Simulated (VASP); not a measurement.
# TiAl (P1) in VASP: a series of runs

The runs below take TiAl through single point, with PBEsol.

Everything below comes from runs of VASP 6.6.1. Logs are shortened: lines on timing, memory, paths and dates and some standing lists are left out, and cuts for length are marked.

## (1) The cell of the first run

The typed cell holds 2 atoms: a = 3.066 Å, b = 2.917 Å, c = 2.941 Å, α = 90.92°, β = 89.24°, γ = 90.22°.

## (2) Single point, PBEsol

INCAR

```
  PREC = Accurate
  ENCUT = 500
  EDIFF = 1E-6
  ISMEAR = -1
  SIGMA = 0.05
  LREAL = False
  LASPH = True
  NELM = 120
  ALGO = Normal
  ISIF = 2
  LWAVE = False
  LCHARG = False
  GGA = PS
  NBANDS = 14
  GGA_COMPAT = False
```

KPOINTS

```
Automatic mesh
0
Gamma
  5 5 5
```

POSCAR

```
TiAl
1.0
    3.0663523110     -0.0055806678      0.0199566277
   -0.0055806678      2.9164929125     -0.0233809014
    0.0199566277     -0.0233809014      2.9403629959
Ti Al
1 1
Direct
    0.5546800000      0.5149600000      0.5025800000
    0.9863400000      0.9983500000      0.9785000000
```

Potentials or basis: VASP PAW PBE potentials, release 64 (Ti_sv, Al).

On the command line:

```console
$ cat potpaw_PBE.64/Ti_sv/POTCAR potpaw_PBE.64/Al/POTCAR > POTCAR
$ mpirun -np 1 vasp_std > vasp.out
```

OUTCAR:

```text
PREC = Accurate
   ENCUT = 500
   EDIFF = 1E-6
   ISMEAR = -1
   LREAL = False
   LASPH = True
   NELM = 120
   ISIF = 2
   GGA = PS

 ion  position               nearest neighbor table
   1  0.555  0.515  0.503-   2 2.38   2 2.47   2 2.47   2 2.51   2 2.62   2 2.69   2 2.75   2 2.77

   2  0.986  0.998  0.978-   1 2.38   1 2.47   1 2.47   1 2.51   1 2.62   1 2.69   1 2.75   1 2.77

  LATTYP: Found a triclinic cell.
 ALAT       =     2.9165919699
 B/A-ratio  =     1.4482481644
 C/A-ratio  =     1.0082053660
 COS(alpha) =     0.0013723693
 COS(beta)  =     0.0159800635
 COS(gamma) =     0.6877413315

  Lattice vectors:

 A1 = (  -0.0055806678,   2.9164929125,  -0.0233809014)
 A2 = (   3.0607716432,   2.9109122447,  -0.0034242737)
 A3 = (  -0.0199566277,   0.0233809014,  -2.9403629959)

Analysis of symmetry for initial positions (statically):
=====================================================================
 Subroutine PRICEL returns:
 Original cell was already a primitive cell.

 Routine SETGRP: Setting up the symmetry group for a
 triclinic supercell.

 Subroutine GETGRP returns: Found  1 space group operations
 (whereof  1 operations were pure point group operations)
 out of a pool of  2 trial point group operations.

The static configuration has the point symmetry C_1 .

Analysis of symmetry for dynamics (positions and initial velocities):
=====================================================================
 Subroutine PRICEL returns:
 Original cell was already a primitive cell.

 Routine SETGRP: Setting up the symmetry group for a
 triclinic supercell.

 Subroutine GETGRP returns: Found  1 space group operations
 (whereof  1 operations were pure point group operations)
 out of a pool of  2 trial point group operations.

The dynamic configuration has the point symmetry C_1 .

 Subroutine INISYM returns: Found  1 space group operations
 (whereof  1 operations are pure point group operations),
 and found     1 'primitive' translations

----------------------------------------------------------------------------------------

                                     Primitive cell

  volume of cell :      26.2927

  direct lattice vectors                    reciprocal lattice vectors
     3.066352311 -0.005580668  0.019956628     0.326135865  0.000606350 -0.002208705
    -0.005580668  2.916492912 -0.023380901     0.000606350  0.342900555  0.002722529
     0.019956628 -0.023380901  2.940362996    -0.002208705  0.002722529  0.340130703

  length of vectors
     3.066422330  2.916591970  2.940523675     0.326143907  0.342911899  0.340148770

  position of ions in fractional coordinates (direct lattice)
     0.554680000  0.514960000  0.502580000
     0.986340000  0.998350000  0.978500000

  ion indices of the primitive-cell ions
   primitive index   ion index
                 1           1
                 2           2

----------------------------------------------------------------------------------------

 KPOINTS: Automatic mesh

Automatic generation of k-mesh.
 Grid dimensions read from file:
 generate k-points for:    5    5    5

 Generating k-lattice:

  Cartesian coordinates                     Fractional coordinates (reciprocal lattice)
     0.065227173  0.000121270 -0.000441741     0.200000000  0.000000000 -0.000000000
     0.000121270  0.068580111  0.000544506    -0.000000000  0.200000000  0.000000000
    -0.000441741  0.000544506  0.068026141    -0.000000000  0.000000000  0.200000000

  Length of vectors
     0.065228781  0.068582380  0.068029754

  Shift w.r.t. Gamma in fractional coordinates (k-lattice)
     0.000000000  0.000000000  0.000000000

 Subroutine IBZKPT returns following result:
 ===========================================

 Found     63 irreducible k-points:

 Following reciprocal coordinates:
            Coordinates               Weight
  0.000000  0.000000  0.000000      1.000000
  0.200000  0.000000  0.000000      2.000000
  0.400000 -0.000000  0.000000      2.000000
 -0.000000  0.200000 -0.000000      2.000000
  0.200000  0.200000 -0.000000      2.000000
  0.400000  0.200000  0.000000      2.000000
[... 16 lines left out ...]
 -0.200000  0.200000  0.200000      2.000000
  0.000000  0.400000  0.200000      2.000000
 [... further k-points ...]
   k-points           NKPTS =     63   k-points in BZ     NKDIM =     63   number of bands    NBANDS=     14
   number of dos      NEDOS =    301   number of ions     NIONS =      2
   total plane-waves  NPLWV =  13824
   dimension x,y,z NGX =    24 NGY =   24 NGZ =   24
   dimension x,y,z NGXF=    48 NGYF=   48 NGZF=   48
   ions per type =               1   1
   NGX,Y,Z   is equivalent  to a cutoff of  13.01, 13.68, 13.57 a.u.
   NGXF,Y,Z  is equivalent  to a cutoff of  26.02, 27.36, 27.14 a.u.
 SYSTEM =  unknown system
   PREC   = accura    normal or accurate (medium, high low for compatibility)
   ISTART =      0    job   : 0-new  1-cont  2-samecut
   ICHARG =      2    charge: 1-file 2-atom 10-const
   ISPIN  =      1    spin polarized calculation?
   LNONCOLLINEAR =      F non collinear calculations
   LSORBIT =      F    spin-orbit coupling
   LASPH  =      T    aspherical Exc in radial PAW
   ENCUT  =  500.0 eV  36.75 Ry    6.06 a.u.   5.59  5.32  5.36*2*pi/ulx,y,z
   NELM   =    120;   NELMIN=  2; NELMDL= -5     # of ELM steps
   EDIFF  = 0.1E-05   stopping-criterion for ELM
   LREAL  =      F    real-space projection
   EDIFFG = 0.1E-04   stopping-criterion for IOM
   NSW    =      0    number of steps for IOM
   IBRION =     -1    ionic relax: 0-MD 1-quasi-New 2-CG
   NFREE  =      0    steps in history (QN), initial steepest desc. (CG)
   ISIF   =      2    stress and relaxation
   ISYM   =      2    0-nonsym 1-usesym 2-fastsym
   POTIM  = 0.5000    time-step for ionic-motion
   TEBEG  =    0.0;   TEEND  =   0.0 temperature during run
   PSTRESS=    0.0 pullay stress
   NELECT =      15.0000    total number of electrons
   NUPDOWN=      -1.0000    fix difference up-down
   EMIN   =  10.00;   EMAX   =-10.00  energy-range for DOS
   EFERMI =   0.00;   METHOD = LEGACY
   ISMEAR =    -1;   SIGMA  =   0.05  broadening in eV -4-tet -1-fermi 0-gaus
   EFERMI_NEDOS =   21; number of points for ismear=-14 and -15
   IALGO  =     38    algorithm
   IMIX   =      4    mixing-type and parameters
     AMIX     =   0.40;   BMIX     =  1.00
     AMIX_MAG =   1.60;   BMIX_MAG =  1.00
  volume/ion in A,a.u.               =      13.15        88.72
  Fermi-wavevector in a.u.,A,eV,Ry     =   1.357772  2.565816 25.082934  1.843544
  Thomas-Fermi vector in A             =   2.484662
   LORBIT       =      0    0 simple, 1 ext, 2 COOP (PROOUT), +10 PAW based schemes
   GGA     = PS    functional components
   LHFCALC =     F    Hartree Fock is set to
   AEXX    =    0.0000 exact exchange contribution
   IVDW    =     0    specifies the selected vdW correction
   LEPSILON=     F    determine dielectric tensor
   LRPA    =     F    only Hartree local field effects (RPA)
 non-spin polarized calculation
  energy-cutoff  :      500.00
  volume of cell :       26.29
 maximum number of plane-waves:       679
 NGX is ok and might be reduce to    24

 number of electron      14.9999998 magnetization

 Free energy of the ion-electron system (eV)
  ---------------------------------------------------
  ext. energy  EPLUGINS =         0.00000000
  ---------------------------------------------------
  free energy    TOTEN  =       -12.25529599 eV

  energy without entropy =      -12.23358823  energy(sigma->0) =      -12.24444211

 E-fermi :  10.7786     XC(G=0): -12.0781

 val. band max:       10.7506278307   @ k =   0.4000   0.2000   0.0000
 cond. band min:      10.7791823930   @ k =   0.0000   0.4000   0.2000
 fundamental gap:      0.0285545623
 Fermi energy:        10.7785728053

 k-point     1 :       0.0000    0.0000    0.0000
  band No.  band energies     occupation
      1     -45.3508      2.00000
      2     -21.6815      2.00000
      3     -21.6162      2.00000
      4     -21.5711      2.00000
      5       0.8405      2.00000
      6       8.8074      2.00000
      7       8.9523      2.00000
      8      12.9995      0.00000
      9      13.1356      0.00000
     10      13.3243      0.00000
     11      15.7003      0.00000
     12      16.9148      0.00000
     13      17.1662      0.00000
     14      21.0159      0.00000

 k-point     2 :       0.2000    0.0000    0.0000
  band No.  band energies     occupation
      1     -45.3417      2.00000
      2     -21.7792      2.00000
      3     -21.6083      2.00000
      4     -21.5636      2.00000
      5       1.5443      2.00000
      6       8.3208      2.00000
      7       9.2432      2.00000
      8      12.2168      0.00000
      9      12.3706      0.00000
     10      13.3925      0.00000
     11      14.4175      0.00000
     12      18.2302      0.00000
     13      18.4534      0.00000
     14      19.8883      0.00000

 k-point     3 :       0.4000   -0.0000    0.0000
  band No.  band energies     occupation
      1     -45.3269      2.00000
      2     -21.9349      2.00000
      3     -21.5955      2.00000
      4     -21.5511      2.00000
      5       3.4460      2.00000
      6       6.1940      2.00000
      7       9.8049      2.00000
      8      11.3505      0.00002
      9      11.5219      0.00000
     10      13.5103      0.00000
     11      14.3047      0.00000
     12      18.1674      0.00000
     13      20.6906      0.00000
     14      20.9271      0.00000
[... 324 lines left out ...]
 k-point    23 :      -0.2000    0.2000    0.2000
  band No.  band energies     occupation
      1     -45.3119      2.00000
      2     -21.7489      2.00000
      3     -21.7351      2.00000
      4     -21.6865      2.00000
      5       2.9646      2.00000
      6       8.9377      2.00000
      7       9.1125      2.00000
      8      11.0251      0.01433
      9      11.6759      0.00000
     10      11.7522      0.00000
     11      16.1933      0.00000
     12      16.5782      0.00000
     13      17.6297      0.00000
     14      22.8996      0.00000

 k-point    24 :       0.0000    0.4000    0.2000
  band No.  band energies     occupation
      1     -45.2952      2.00000
      2     -21.9481      2.00000
      3     -21.6985      2.00000
      4     -21.6300      2.00000
      5       4.2861      2.00000
      6       6.9968      2.00000
      7       9.7970      2.00000
      8      10.7792      0.99390
      9      11.1600      0.00097
     10      12.5308      0.00000
     11      14.9196      0.00000
     12      17.8462      0.00000
     13      19.2305      0.00000
     14      21.0130      0.00000

 [... further k-points ...]
[... 5 lines left out ...]
  --------------------------------------------------------------------------------------
  -------------------------------------------------------------------------------------
  Total        5.1600431      5.8555424      5.7538102      0.3292349      0.3942061      0.1023910
  in kB      314.4331195    356.8141650    350.6149934     20.0623074     24.0213986      6.2393140
  external PRESSURE =     340.6207593 kB  Pullay stress =       0.0000000 kB

 VOLUME and BASIS-vectors are now :
 -----------------------------------------------------------------------------
  energy-cutoff  :      500.00
  volume of cell :       26.29
      direct lattice vectors                 reciprocal lattice vectors
     3.066352311 -0.005580668  0.019956628     0.326135865  0.000606350 -0.002208705
    -0.005580668  2.916492912 -0.023380901     0.000606350  0.342900555  0.002722529
     0.019956628 -0.023380901  2.940362996    -0.002208705  0.002722529  0.340130703

 POSITION                                       TOTAL-FORCE (eV/Angst)
 -----------------------------------------------------------------------------------
      1.70800      1.48703      1.47680        -2.360985     -0.636000     -0.783788
      3.03842      2.88330      2.87349         2.360985      0.636000      0.783788
 -----------------------------------------------------------------------------------
    total drift:                                0.000301      0.000128      0.000114

  FREE ENERGIE OF THE ION-ELECTRON SYSTEM (eV)
  ---------------------------------------------------
  free  energy   TOTEN  =       -12.2552959923 eV

  energy  without entropy=      -12.2335882311  energy(sigma->0) =      -12.24444211
```

Run time: 8.6 s. Hardware: 1 thread of Intel Xeon 8481C, shared host; peak memory 0.15 GiB.

What came out:

| Property | Result |
| --- | --- |
| Free energy | -12.2553 eV |
| Pressure | 34.1 GPa |
| Largest force | 2.568 eV/Å |
| Band gap on the k mesh | zero (an odd number of electrons rules out a gap without spin polarisation) |

Forces on the atoms (eV/Å):
```
Ti  -2.361 -0.636 -0.784
Al   2.361  0.636  0.784
```

Caveat: the k points lie up to 0.43 Å⁻¹ apart, too coarse for converged energies and pressures of a metal; the PAW data sets were made with another functional, which shifts forces and pressure a little.

## (3) Single point, PBEsol

This run uses another cell than the first one, of 13.28 Å³/atom.

INCAR

```
SYSTEM = TiAl
PREC     = Accurate       ! precision mode
ENCUT    = 500            ! plane-wave cutoff, eV
EDIFF    = 1E-6           ! SCF threshold, eV
ISMEAR   = -1             ! smearing method
SIGMA    = 0.05           ! smearing width, eV
LREAL    = .FALSE.        ! projectors in reciprocal space
LASPH    = .TRUE.         ! aspherical terms in the spheres
NELM     = 120            ! most SCF steps
ALGO     = Normal         ! electronic algorithm
ISIF     = 2              ! what is computed and relaxed
LWAVE    = .FALSE.        ! write WAVECAR
LCHARG   = .FALSE.        ! write CHGCAR
GGA      = PS             ! functional
NBANDS   = 14             ! bands
GGA_COMPAT= .FALSE.
```

KPOINTS

```
Automatic mesh
0
G
  5 5 5
  0 0 0
```

POSCAR

```
TiAl
1.0
    3.0765906251     -0.0055993012      0.0200232613
   -0.0055993012      2.9262308575     -0.0234589685
    0.0200232613     -0.0234589685      2.9501806413
Ti Al
1 1
Direct
    0.5546800000      0.5149600000      0.5025800000
    0.9863400000      0.9983500000      0.9785000000
```

Potentials or basis: VASP PAW PBE potentials, release 64 (Ti_sv, Al).

On the command line:

```console
$ cat potpaw_PBE.64/Ti_sv/POTCAR potpaw_PBE.64/Al/POTCAR > POTCAR
$ mpirun -np 1 vasp_std > vasp.out
```

OUTCAR:

```text
SYSTEM = TiAl
   PREC = Accurate
   ENCUT = 500
   EDIFF = 1E-6
   ISMEAR = -1
   LREAL = .FALSE.
   LASPH = .TRUE.
   NELM = 120
   ISIF = 2
   GGA = PS

 ion  position               nearest neighbor table
   1  0.555  0.515  0.503-   2 2.39   2 2.48   2 2.48   2 2.52   2 2.63   2 2.70   2 2.76   2 2.78

   2  0.986  0.998  0.978-   1 2.39   1 2.48   1 2.48   1 2.52   1 2.63   1 2.70   1 2.76   1 2.78

  LATTYP: Found a triclinic cell.
 ALAT       =     2.9263302457
 B/A-ratio  =     1.4482481644
 C/A-ratio  =     1.0082053661
 COS(alpha) =     0.0013723693
 COS(beta)  =     0.0159800635
 COS(gamma) =     0.6877413315

  Lattice vectors:

 A1 = (  -0.0055993012,   2.9262308575,  -0.0234589685)
 A2 = (   3.0709913239,   2.9206315563,  -0.0034357072)
 A3 = (  -0.0200232613,   0.0234589685,  -2.9501806413)

Analysis of symmetry for initial positions (statically):
=====================================================================
 Subroutine PRICEL returns:
 Original cell was already a primitive cell.

 Routine SETGRP: Setting up the symmetry group for a
 triclinic supercell.

 Subroutine GETGRP returns: Found  1 space group operations
[... 170 lines left out ...]

 k-point     1 :       0.0000    0.0000    0.0000
  band No.  band energies     occupation
      1     -45.4911      2.00000
      2     -21.8232      2.00000
      3     -21.7592      2.00000
      4     -21.7152      2.00000
      5       0.7604      2.00000
      6       8.7178      2.00000
      7       8.8617      2.00000
      8      12.8541      0.00000
      9      12.9889      0.00000
     10      13.1757      0.00000
     11      15.5238      0.00000
     12      16.7285      0.00000
     13      16.9778      0.00000
     14      20.8188      0.00000
[... 377 lines left out ...]
      1     -45.4379      2.00000
      2     -22.0796      2.00000
      3     -21.8387      2.00000
      4     -21.7736      2.00000
      5       4.1815      2.00000
      6       6.8896      2.00000
      7       9.6867      2.00000
      8      10.6607      1.00120
      9      11.0375      0.00107
     10      12.3937      0.00000
     11      14.7485      0.00000
     12      17.6534      0.00000
     13      19.0603      0.00000
     14      20.7929      0.00000

 [... further k-points ...]
[... 5 lines left out ...]
  --------------------------------------------------------------------------------------
  -------------------------------------------------------------------------------------
  Total        4.8543813      5.5178972      5.4191170      0.3251434      0.3902202      0.1011783
  in kB      292.8639128    332.8937010    326.9343136     19.6158417     23.5419107      6.1040671
  external PRESSURE =     317.5639758 kB  Pullay stress =       0.0000000 kB

 VOLUME and BASIS-vectors are now :
 -----------------------------------------------------------------------------
  energy-cutoff  :      500.00
  volume of cell :       26.56
      direct lattice vectors                 reciprocal lattice vectors
     3.076590625 -0.005599301  0.020023261     0.325050546  0.000604332 -0.002201355
    -0.005599301  2.926230857 -0.023458968     0.000604332  0.341759447  0.002713469
     0.020023261 -0.023458968  2.950180641    -0.002201355  0.002713469  0.338998812

 POSITION                                       TOTAL-FORCE (eV/Angst)
 -----------------------------------------------------------------------------------
      1.71370      1.49200      1.48173        -2.308534     -0.623062     -0.767139
      3.04857      2.89293      2.88308         2.308534      0.623062      0.767139
 -----------------------------------------------------------------------------------
    total drift:                                0.000246      0.000088      0.000132

  FREE ENERGIE OF THE ION-ELECTRON SYSTEM (eV)
  ---------------------------------------------------
  free  energy   TOTEN  =       -12.3096622915 eV

  energy  without entropy=      -12.2879241341  energy(sigma->0) =      -12.29879321
```

stdout:

```text
POSCAR found type information on POSCAR TiAl
 POSCAR found :  2 types and       2 ions
 scaLAPACK will be used
 -----------------------------------------------------------------------------
|                                                                             |
|                                                                             |
|     You enforced a specific xc type in the INCAR file but a different       |
|     I HOPE YOU KNOW WHAT YOU ARE DOING!                                     |
|                                                                             |
 -----------------------------------------------------------------------------

 LDA part: xc-table for (Slater+PW92), standard interpolation
 POSCAR, INCAR and KPOINTS ok, starting setup
 FFT: planning ... GRIDC
 FFT: planning ... GRID_SOFT
 FFT: planning ... GRID
 WAVECAR not read
 entering main loop
```

Wall time 13 s (1 thread of Intel Xeon 8481C, shared host); peak memory 0.15 GiB.

What came out:

| Property | Result |
| --- | --- |
| Free energy | -12.3097 eV |
| Pressure | 31.8 GPa |
| Largest force | 2.511 eV/Å |
| Band gap on the k mesh | zero (an odd number of electrons rules out a gap without spin polarisation) |

Forces in eV/Å, atoms in the order of the input:
```
Ti  -2.309 -0.623 -0.767
Al   2.309  0.623  0.767
```

Caveat: the k points lie up to 0.43 Å⁻¹ apart, too coarse for converged energies and pressures of a metal; the PAW data sets were made with another functional, which shifts forces and pressure a little.

(Continued in part 2 of 2.)

The gap in the log of VASP goes by the Fermi energy; the results here count the filled bands.